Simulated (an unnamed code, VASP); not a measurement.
## CsCl: VASP beside the unnamed code

```
CELL_PARAMETERS angstrom
0.00000 3.22920 3.79080
3.22920 0.00000 3.79080
3.22920 3.22920 0.00000
ATOMIC_POSITIONS crystal
Cs 0.00000 0.00000 0.00000
Cl 0.50000 0.50000 0.50000
```

Change from the starting cell: strain -0.080 along x and y, +0.080 along z, atoms carried along.

Alike in both runs: task single point; functional PBEsol; k mesh 6 × 6 × 6; occupations gaussian, width 0.05 eV; no spin polarisation.

|  | VASP | unnamed code |
| --- | --- | --- |
| version | VASP 6.6.1 | unnamed code |
| potentials or method | VASP PAW PBE potentials, release 64 (Cs_sv, Cl), cutoff 500 eV | scalar-relativistic, plane waves, PAW |
| valence electrons in the cell | 16 | 16 |

```csv
,VASP,unnamed code,unnamed code less VASP
gap on the k mesh at the Fermi level (eV),4.56,4.57,+0.012
least direct gap on the mesh (eV),4.74,4.76,+0.023
pressure (GPa),1.9,1.9,-0.05
"traceless stress, the component that is largest in VASP (GPa)",-3.17,-3.09,+0.085
```

VASP's potentials were made for PBE, not for PBEsol. The functional is the same, so the differences come from potentials, cutoffs and numerics.

Neither program's run includes spin-orbit coupling.
